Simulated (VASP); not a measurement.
Wanted: the native input for a VASP 6.6.1 run.

| Property | Result |
| --- | --- |
| Task | relaxation of the atoms |
| Functional | PBEsol |
| Potentials or basis | VASP PAW PBE potentials, release 64 (Si, N) |
| Cutoff | 520 eV |
| k mesh | 6 × 6 × 6 |
| Occupations | gaussian, width 0.02 eV |
| Spin | no spin polarisation |
| Dipole correction | no |
| Further INCAR settings | ALGO = Normal; EDIFF = 1e-07; IBRION = 2; EDIFFG = -0.01; NSW = 50 |

The structure of Si3N4 lies in POSCAR:

```
Si3N4
1.0
    0.0000000000      3.7104555069      3.7104555069
    3.7104555069      0.0000000000      3.7104555069
    3.7104555069      3.7104555069      0.0000000000
Si N
6 8
Direct
    0.1250000000      0.1250000000      0.6250000000
    0.1250000000      0.6250000000      0.1250000000
    0.6250000000      0.1250000000      0.1250000000
    0.1250000000      0.1250000000      0.1250000000
    0.7500000000      0.7500000000      0.7500000000
    0.5000000000      0.5000000000      0.5000000000
    0.3680141462      0.3680141462      0.3680141462
    0.3540424386      0.8819858538      0.8819858538
    0.8819858538      0.8819858538      0.3540424386
    0.8819858538      0.3540424386      0.8819858538
    0.3680141462      0.3680141462      0.8959575614
    0.3680141462      0.8959575614      0.3680141462
    0.8819858538      0.8819858538      0.8819858538
    0.8959575614      0.3680141462      0.3680141462
```

The input as run:

INCAR

```
PREC     = Accurate       # precision mode
ENCUT    = 520            # plane-wave cutoff, eV
EDIFF    = 1E-7           # SCF threshold, eV
ISMEAR   = 0              # smearing method
SIGMA    = 0.02           # smearing width, eV
LREAL    = F              # projectors in reciprocal space
LASPH    = T              # aspherical terms in the spheres
NELM     = 80             # most SCF steps
ALGO     = Normal         # electronic algorithm
ISIF     = 2              # what is computed and relaxed
LWAVE    = F              # write WAVECAR
LCHARG   = F              # write CHGCAR
GGA      = PS             # functional
IBRION   = 2              # ionic algorithm
NSW      = 50             # ionic steps
EDIFFG   = -0.01          # ionic threshold
```

KPOINTS

```
regular mesh
0
Gamma
  6 6 6
```

Potentials or basis: VASP PAW PBE potentials, release 64 (Si, N).

Launch:

```sh
$ cat potpaw_PBE.64/Si/POTCAR potpaw_PBE.64/N/POTCAR > POTCAR
$ mpirun -np 1 vasp_std > vasp.out
```

Results of the run:

```json
{"Energy gained by relaxing": "0.1 meV/atom", "Ionic steps": "3", "Pressure after relaxing": "51.6 GPa", "Band gap on the k mesh": "3.78 eV"}
```

Caveat: the PAW data sets were made with another functional, which shifts forces and pressure a little.

Wall time 4 min on 1 thread of Intel Xeon 8481C, on a shared host, peak memory 0.26 GiB.
